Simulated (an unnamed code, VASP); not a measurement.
ZnGeP2 in VASP and in the unnamed code

```
CELL_PARAMETERS angstrom
-2.80504 2.80504 5.52655
2.80504 -2.80504 5.52655
2.80504 2.80504 -5.52655
ATOMIC_POSITIONS crystal
Zn 0.75000 0.25000 0.50000
Zn 0.00000 0.00000 0.00000
Ge 0.25000 0.75000 0.50000
Ge 0.50000 0.50000 0.00000
P 0.13169 0.62500 0.00669
P 0.87500 0.86831 0.49331
P 0.37500 0.38169 0.50669
P 0.61831 0.12500 0.99331
```

Change from the starting cell: hydrostatic strain +3.0%.

Alike in both runs: task single point; functional PBE; k mesh 6 × 6 × 6; occupations fermi-dirac, width 0.02 eV; no spin polarisation.

```csv
,VASP,unnamed code
version,VASP 6.6.1,unnamed code
potentials or method,"VASP PAW PBE potentials, release 64 (Zn, Ge_d, P)","plane waves, PAW"
plane-wave cutoff (eV),500,420
valence electrons in the cell,72,72
```

```csv
,VASP,unnamed code,unnamed code less VASP
gap on the k mesh at the Fermi level (eV),0.81,0.80,-0.009
pressure (GPa),-3.8,-3.8,+0.03
rms of the force components (eV/Å),0.028,0.038,+0.0093
```

Atom by atom the forces differ by 0.009 eV/Å (rms over components).

How long it took:

- unnamed code: 9.5 s of wall time on 2 threads of an AMD EPYC 7R13 (Zen 3), started by `dft run input.yaml --threads 2 --pin off --max-ram 20275MiB --backend cpu --events-out ev --progress --plain --runs-dir out`.

Each run was timed once on a host shared with other jobs, which can slow it. A run may also have computed things that aren't shown. The unnamed code was a development build.
